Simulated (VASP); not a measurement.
Input of a VASP 6.6.1 run:

The input INCAR:

```
SYSTEM = HgTe
PREC = Accurate
ENCUT = 500
EDIFF = 1E-6
ISMEAR = 0
SIGMA = 0.1
LREAL = .False.
LASPH = .True.
NELM = 120
ALGO = Normal
ISIF = 2
LWAVE = .False.
LCHARG = .False.
GGA = PS
NBANDS = 16
GGA_COMPAT = .False.
```

KPOINTS

```
Automatic mesh
0
Gamma
  9 9 9
  0 0 0
```

The input POSCAR:

```
HgTe
1.0
    4.6045184590      0.0000000000      0.0000000000
   -2.3022592295      3.9876299577      0.0000000000
    2.3022592295     -1.3292099859      3.7595735786
Hg Te
1 1
Direct
    0.0000000000      0.0000000000      0.0000000000
    0.7500000000      0.2500000000      0.7500000000
```

Potentials or basis: VASP PAW PBE potentials, release 64 (Hg, Te).

The run is started by

```sh
$ cat potpaw_PBE.64/Hg/POTCAR potpaw_PBE.64/Te/POTCAR > POTCAR
$ mpirun -np 1 vasp_std > vasp.out
```

Task: Predict the pressure.

Result: 0.1 GPa.

Task: What does it give for the band gap on the k mesh?

Result: Zero (filled and empty bands touch).

Caveat: semilocal functionals underestimate gaps, and a narrow one can read as zero; the PAW data sets were made with another functional, which shifts forces and pressure a little; spin-orbit coupling is left out, which moves the levels of the heavy elements.

Time and hardware: the PBEsol single point behind this (2 atoms in its input) took 30 s of wall time on one MPI rank of AMD EPYC 7R43 (Zen 3). The host was shared with other jobs, which can slow a run.
